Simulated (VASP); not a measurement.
# CeThCN (P4/mmm) in VASP: single point with LDA

Aim: the single point of CeThCN with LDA.

Everything below comes from runs of VASP 6.6.1. Logs are shortened: lines on timing, memory, paths and dates and some standing lists are left out, and cuts for length are marked.

### 1 The cell of the first run

Symmetry: P4/mmm, No. 123, tetragonal system. The conventional cell has a = 3.696 Å, b = 3.696 Å, c = 5.117 Å, α = 90.00°, β = 90.00°, γ = 90.00°. Within 3.4 Å of C (site symmetry 4/mmm) lie 2 Ce at 2.56 Å and 4 Th at 2.61 Å. Within 3.4 Å of Ce (site symmetry 4/mmm) lie 2 C at 2.56 Å and 4 N at 2.61 Å. N (site symmetry 4/mmm) has 2 Th at 2.56 Å and 4 Ce at 2.61 Å within 3.4 Å. Within 3.4 Å of Th (site symmetry 4/mmm) lie 2 N at 2.56 Å and 4 C at 2.61 Å.

### 2 Single point, LDA, collinear spin (17.47 Å³/atom)

Contents of INCAR:

```
SYSTEM = CeThCN
  PREC = Accurate
  ENCUT = 520
  EDIFF = 1E-7
  ISMEAR = 0
  SIGMA = 0.05
  LREAL = .FALSE.
  LASPH = .TRUE.
  NELM = 150
  ALGO = Fast
  ISIF = 2
  LWAVE = .FALSE.
  LCHARG = .FALSE.
  ISPIN = 2
  MAGMOM = 0 0.05 0 0
  LORBIT = 11
  LMAXMIX = 6
  GGA = CA
  NBANDS = 28
```

Contents of KPOINTS:

```
regular mesh
0
G
  8 8 6
  0 0 0
```

Contents of POSCAR:

```
CeThCN
1.0
    3.6956406228      0.0000000000      0.0000000000
    0.0000000000      3.6956406228      0.0000000000
    0.0000000000      0.0000000000      5.1172413514
C Ce N Th
1 1 1 1
Direct
    0.0000000000      0.0000000000      0.0000000000
    0.0000000000      0.0000000000      0.5000000000
    0.5000000000      0.5000000000      0.5000000000
    0.5000000000      0.5000000000      0.0000000000
```

Potentials or basis: VASP PAW LDA potentials, release 64 (C, Ce, N, Th).

The run is started by

```sh
cat potpaw_LDA.64/C/POTCAR potpaw_LDA.64/Ce/POTCAR potpaw_LDA.64/N/POTCAR potpaw_LDA.64/Th/POTCAR > POTCAR
mpirun -np 1 vasp_std > vasp.out
```

OUTCAR:

```text
SYSTEM = CeThCN
   PREC = Accurate
   ENCUT = 520
   EDIFF = 1E-7
   ISMEAR = 0
   LREAL = .FALSE.
   LASPH = .TRUE.
   NELM = 150
   ISIF = 2
   ISPIN = 2
   LORBIT = 11
   GGA = CA

 ion  position               nearest neighbor table
   1  0.000  0.000  0.000-   2 2.56   2 2.56   4 2.61   4 2.61   4 2.61   4 2.61
   2  0.000  0.000  0.500-   1 2.56   1 2.56
   3  0.500  0.500  0.500-   4 2.56   4 2.56
   4  0.500  0.500  0.000-   3 2.56   3 2.56   1 2.61   1 2.61   1 2.61   1 2.61

  LATTYP: Found a simple tetragonal cell.
 ALAT       =     3.6956406228
 C/A-ratio  =     1.3846696348

  Lattice vectors:

 A1 = (   3.6956406228,   0.0000000000,   0.0000000000)
 A2 = (   0.0000000000,   3.6956406228,   0.0000000000)
 A3 = (   0.0000000000,   0.0000000000,   5.1172413514)

Analysis of symmetry for initial positions (statically):
=====================================================================
 Subroutine PRICEL returns:
 Original cell was already a primitive cell.

 Routine SETGRP: Setting up the symmetry group for a
 simple tetragonal supercell.

 Subroutine GETGRP returns: Found 16 space group operations
 (whereof 16 operations were pure point group operations)
 out of a pool of 16 trial point group operations.

The static configuration has the point symmetry D_4h.

Analysis of symmetry for dynamics (positions and initial velocities):
=====================================================================
 Subroutine PRICEL returns:
 Original cell was already a primitive cell.

 Routine SETGRP: Setting up the symmetry group for a
 simple tetragonal supercell.

 Subroutine GETGRP returns: Found 16 space group operations
 (whereof 16 operations were pure point group operations)
 out of a pool of 16 trial point group operations.

The dynamic configuration has the point symmetry D_4h.

Analysis of structural, dynamic, and magnetic symmetry:
=====================================================================
 Subroutine PRICEL returns:
 Original cell was already a primitive cell.

 Routine SETGRP: Setting up the symmetry group for a
 simple tetragonal supercell.

 Subroutine GETGRP returns: Found 16 space group operations
 (whereof 16 operations were pure point group operations)
 out of a pool of 16 trial point group operations.

The overall configuration has the point symmetry D_4h.

 Subroutine INISYM returns: Found 16 space group operations
 (whereof 16 operations are pure point group operations),
 and found     1 'primitive' translations

----------------------------------------------------------------------------------------

                                     Primitive cell

  volume of cell :      69.8901

  direct lattice vectors                    reciprocal lattice vectors
     3.695640623  0.000000000  0.000000000     0.270589081  0.000000000  0.000000000
     0.000000000  3.695640623  0.000000000     0.000000000  0.270589081  0.000000000
     0.000000000  0.000000000  5.117241351     0.000000000  0.000000000  0.195417791

  length of vectors
     3.695640623  3.695640623  5.117241351     0.270589081  0.270589081  0.195417791

  position of ions in fractional coordinates (direct lattice)
     0.000000000  0.000000000  0.000000000
     0.000000000  0.000000000  0.500000000
     0.500000000  0.500000000  0.500000000
     0.500000000  0.500000000  0.000000000

  ion indices of the primitive-cell ions
   primitive index   ion index
                 1           1
                 2           2
                 3           3
                 4           4

----------------------------------------------------------------------------------------

 KPOINTS: regular mesh

Automatic generation of k-mesh.
 Grid dimensions read from file:
 generate k-points for:    8    8    6

 Generating k-lattice:

  Cartesian coordinates                     Fractional coordinates (reciprocal lattice)
     0.033823635  0.000000000  0.000000000     0.125000000  0.000000000  0.000000000
     0.000000000  0.033823635  0.000000000     0.000000000  0.125000000  0.000000000
     0.000000000  0.000000000  0.032569632     0.000000000  0.000000000  0.166666667

  Length of vectors
     0.033823635  0.033823635  0.032569632

  Shift w.r.t. Gamma in fractional coordinates (k-lattice)
     0.000000000  0.000000000  0.000000000

 Subroutine IBZKPT returns following result:
 ===========================================

 Found     60 irreducible k-points:

 Following reciprocal coordinates:
            Coordinates               Weight
  0.000000  0.000000  0.000000      1.000000
  0.125000  0.000000  0.000000      4.000000
  0.250000  0.000000  0.000000      4.000000
  0.375000  0.000000  0.000000      4.000000
  0.500000  0.000000  0.000000      2.000000
  0.125000  0.125000  0.000000      4.000000
[... 16 lines left out ...]
  0.375000  0.125000  0.166667     16.000000
  0.500000  0.125000  0.166667      8.000000
 [... further k-points ...]
   k-points           NKPTS =     60   k-points in BZ     NKDIM =     60   number of bands    NBANDS=     28
   number of dos      NEDOS =    301   number of ions     NIONS =      4
   total plane-waves  NPLWV =  31360
   dimension x,y,z NGX =    28 NGY =   28 NGZ =   40
   dimension x,y,z NGXF=    56 NGYF=   56 NGZF=   80
   ions per type =               1   1   1   1
   NGX,Y,Z   is equivalent  to a cutoff of  12.60, 12.60, 12.99 a.u.
   NGXF,Y,Z  is equivalent  to a cutoff of  25.19, 25.19, 25.99 a.u.
 SYSTEM =  CeThCN
   PREC   = accura    normal or accurate (medium, high low for compatibility)
   ISTART =      0    job   : 0-new  1-cont  2-samecut
   ICHARG =      2    charge: 1-file 2-atom 10-const
   ISPIN  =      2    spin polarized calculation?
   LNONCOLLINEAR =      F non collinear calculations
   LSORBIT =      F    spin-orbit coupling
   LASPH  =      T    aspherical Exc in radial PAW
   ENCUT  =  520.0 eV  38.22 Ry    6.18 a.u.   6.87  6.87  9.51*2*pi/ulx,y,z
   NELM   =    150;   NELMIN=  2; NELMDL= -5     # of ELM steps
   EDIFF  = 0.1E-06   stopping-criterion for ELM
   LREAL  =      F    real-space projection
   EDIFFG = 0.1E-05   stopping-criterion for IOM
   NSW    =      0    number of steps for IOM
   IBRION =     -1    ionic relax: 0-MD 1-quasi-New 2-CG
   NFREE  =      0    steps in history (QN), initial steepest desc. (CG)
   ISIF   =      2    stress and relaxation
   ISYM   =      2    0-nonsym 1-usesym 2-fastsym
   POTIM  = 0.5000    time-step for ionic-motion
   TEBEG  =    0.0;   TEEND  =   0.0 temperature during run
   PSTRESS=    0.0 pullay stress
   NELECT =      33.0000    total number of electrons
   NUPDOWN=      -1.0000    fix difference up-down
   EMIN   =  10.00;   EMAX   =-10.00  energy-range for DOS
   EFERMI =   0.00;   METHOD = LEGACY
   ISMEAR =     0;   SIGMA  =   0.05  broadening in eV -4-tet -1-fermi 0-gaus
   EFERMI_NEDOS =   21; number of points for ismear=-14 and -15
   IALGO  =     68    algorithm
   IMIX   =      4    mixing-type and parameters
     AMIX     =   0.40;   BMIX     =  1.00
     AMIX_MAG =   1.60;   BMIX_MAG =  1.00
  volume/ion in A,a.u.               =      17.47       117.91
  Fermi-wavevector in a.u.,A,eV,Ry     =   1.274797  2.409017 22.110927  1.625107
  Thomas-Fermi vector in A             =   2.407545
   LORBIT       =     11    0 simple, 1 ext, 2 COOP (PROOUT), +10 PAW based schemes
   GGA     = CA    functional components
   LHFCALC =     F    Hartree Fock is set to
   AEXX    =    0.0000 exact exchange contribution
   IVDW    =     0    specifies the selected vdW correction
   LEPSILON=     F    determine dielectric tensor
   LRPA    =     F    only Hartree local field effects (RPA)
 spin polarized calculation
 RMM-DIIS sequential band-by-band and
 Gauss-broadening in eV      SIGMA  =   0.05
  energy-cutoff  :      520.00
  volume of cell :       69.89
 maximum number of plane-waves:      1916
 NGX is ok and might be reduce to    28
   NGX = 13   NGY = 13   NGZ = 19

 number of electron      33.0000003 magnetization      -0.0020096

 number of electron      32.9999999 magnetization       0.0507180

 Free energy of the ion-electron system (eV)
  ---------------------------------------------------
  ext. energy  EPLUGINS =         0.00000000
  ---------------------------------------------------
  free energy    TOTEN  =       -37.71967462 eV

  energy without entropy =      -37.71412235  energy(sigma->0) =      -37.71689848

 E-fermi :   7.5638     XC(G=0): -11.6830

 val. band max:        7.5617932863   @ k =   0.3750   0.3750   0.0000
 cond. band min:       7.5768286310   @ k =   0.2500   0.1250   0.1667
 fundamental gap:      0.0150353447
 Fermi energy:         7.5638495739

 spin component 1

 k-point     1 :       0.0000    0.0000    0.0000
  band No.  band energies     occupation
      1     -30.6838      1.00000
      2     -26.3836      1.00000
      3     -10.0255      1.00000
      4      -9.1150      1.00000
      5      -9.1150      1.00000
      6      -8.3137      1.00000
[... 20 lines left out ...]
     27      18.8421      0.00000
     28      27.0666      0.00000

 k-point     2 :       0.1250    0.0000    0.0000
  band No.  band energies     occupation
      1     -30.6749      1.00000
      2     -26.3744      1.00000
      3      -9.9585      1.00000
      4      -9.3141      1.00000
      5      -9.0747      1.00000
      6      -8.5236      1.00000
[... 20 lines left out ...]
     27      28.9534      0.00000
     28      30.2625      0.00000

 k-point     3 :       0.2500    0.0000    0.0000
  band No.  band energies     occupation
      1     -30.6533      1.00000
      2     -26.3520      1.00000
      3      -9.7687      1.00000
      4      -9.7226      1.00000
      5      -9.1023      1.00000
      6      -8.9710      1.00000
[... 616 lines left out ...]
      3     -10.2086      1.00000
      4      -9.8506      1.00000
      5      -9.2181      1.00000
      6      -8.8879      1.00000
[... 20 lines left out ...]
     27      22.9375      0.00000
     28      74.1545      0.00000

 k-point    24 :       0.5000    0.1250    0.1667
  band No.  band energies     occupation
      1     -30.6138      1.00000
      2     -26.3102      1.00000
      3     -10.3083      1.00000
      4     -10.0013      1.00000
      5      -9.0611      1.00000
      6      -8.8392      1.00000
[... 20 lines left out ...]
     27      12.5692      0.00000
     28     102.6289      0.00000

 [... further k-points ...]

 spin component 2

 k-point     1 :       0.0000    0.0000    0.0000
  band No.  band energies     occupation
      1     -30.6827      1.00000
      2     -26.3664      1.00000
      3     -10.0183      1.00000
      4      -9.1017      1.00000
      5      -9.1017      1.00000
      6      -8.3077      1.00000
[... 20 lines left out ...]
     27      18.8541      0.00000
     28      27.0719      0.00000

 k-point     2 :       0.1250    0.0000    0.0000
  band No.  band energies     occupation
      1     -30.6738      1.00000
      2     -26.3572      1.00000
      3      -9.9513      1.00000
      4      -9.3010      1.00000
      5      -9.0612      1.00000
      6      -8.5194      1.00000
[... 20 lines left out ...]
     27      19.2923      0.00000
     28      28.9063      0.00000

 k-point     3 :       0.2500    0.0000    0.0000
  band No.  band energies     occupation
      1     -30.6522      1.00000
      2     -26.3348      1.00000
      3      -9.7612      1.00000
      4      -9.7095      1.00000
      5      -9.0991      1.00000
      6      -8.9564      1.00000
[... 616 lines left out ...]
      3     -10.1974      1.00000
      4      -9.8450      1.00000
      5      -9.2090      1.00000
      6      -8.8747      1.00000
[... 20 lines left out ...]
     27      23.1976      0.00000
     28      96.8307      0.00000

 k-point    24 :       0.5000    0.1250    0.1667
  band No.  band energies     occupation
      1     -30.6127      1.00000
      2     -26.2929      1.00000
      3     -10.2961      1.00000
      4      -9.9974      1.00000
      5      -9.0492      1.00000
      6      -8.8253      1.00000
[... 20 lines left out ...]
     27      32.0699      0.00000
     28     101.4853      0.00000

 [... further k-points ...]

------------------------ aborting loop because EDIFF is reached ----------------------------------------

  FORCE on cell =-STRESS in cart. coord.  units (eV):
  Direction    XX          YY          ZZ          XY          YZ          ZX
  --------------------------------------------------------------------------------------
  -------------------------------------------------------------------------------------
  Total       -2.0341360     -2.0341360     -2.0332179      0.0000000      0.0000000     -0.0000000
  in kB      -46.6310500    -46.6310500    -46.6100038      0.0000000      0.0000000     -0.0000000
  external PRESSURE =     -46.6240346 kB  Pullay stress =       0.0000000 kB

 VOLUME and BASIS-vectors are now :
 -----------------------------------------------------------------------------
  energy-cutoff  :      520.00
  volume of cell :       69.89
      direct lattice vectors                 reciprocal lattice vectors
     3.695640623  0.000000000  0.000000000     0.270589081  0.000000000  0.000000000
     0.000000000  3.695640623  0.000000000     0.000000000  0.270589081  0.000000000
     0.000000000  0.000000000  5.117241351     0.000000000  0.000000000  0.195417791

 POSITION                                       TOTAL-FORCE (eV/Angst)
 -----------------------------------------------------------------------------------
      0.00000      0.00000      0.00000         0.000000      0.000000      0.000000
      0.00000      0.00000      2.55862         0.000000      0.000000      0.000000
      1.84782      1.84782      2.55862         0.000000      0.000000      0.000000
      1.84782      1.84782      0.00000         0.000000      0.000000      0.000000
 -----------------------------------------------------------------------------------
    total drift:                                0.000000      0.000000      0.000000

  FREE ENERGIE OF THE ION-ELECTRON SYSTEM (eV)
  ---------------------------------------------------
  free  energy   TOTEN  =       -37.7196746198 eV

  energy  without entropy=      -37.7141223451  energy(sigma->0) =      -37.71689848

 total charge

# of ion       s       p       d       f       tot
--------------------------------------------------
    1        0.892   1.413   0.000   0.000   2.305
    2        2.035   5.741   0.954   0.940   9.670
    3        1.247   2.320   0.000   0.000   3.567
    4        2.126   5.880   1.114   0.403   9.523
--------------------------------------------------
tot          6.300  15.354   2.068   1.343  25.065

 magnetization (x)

# of ion       s       p       d       f       tot
--------------------------------------------------
    1       -0.000  -0.001   0.000   0.000  -0.001
    2        0.000  -0.000   0.007   0.032   0.040
    3       -0.000  -0.002   0.000   0.000  -0.002
    4        0.000   0.000   0.001   0.002   0.003
--------------------------------------------------
tot         -0.000  -0.003   0.008   0.034   0.039
```

It took 22 min on 1 thread of AMD EPYC 9R45 (Zen 5), shared host; peak memory 0.32 GiB.

Results:

* Free energy: -37.7197 eV
* Pressure: -4.7 GPa
* Net moment: 0.05 μB per cell
* Site moments: C -0.00; Ce +0.04; N -0.00; Th +0.00 μB
* Valence electrons inside the program's atomic spheres: C 2.31; Ce 9.67; N 3.57; Th 9.52

Caveat: the magnetic or orbital state may not be the lowest; the cell stands under tension; spin-orbit coupling is left out, which moves the levels of the heavy elements; semilocal functionals describe open f shells poorly, which spoils levels, moments and volumes. With open d or f shells a metallic result of LDA can be an artefact of self-interaction; +U or a hybrid may open a gap.
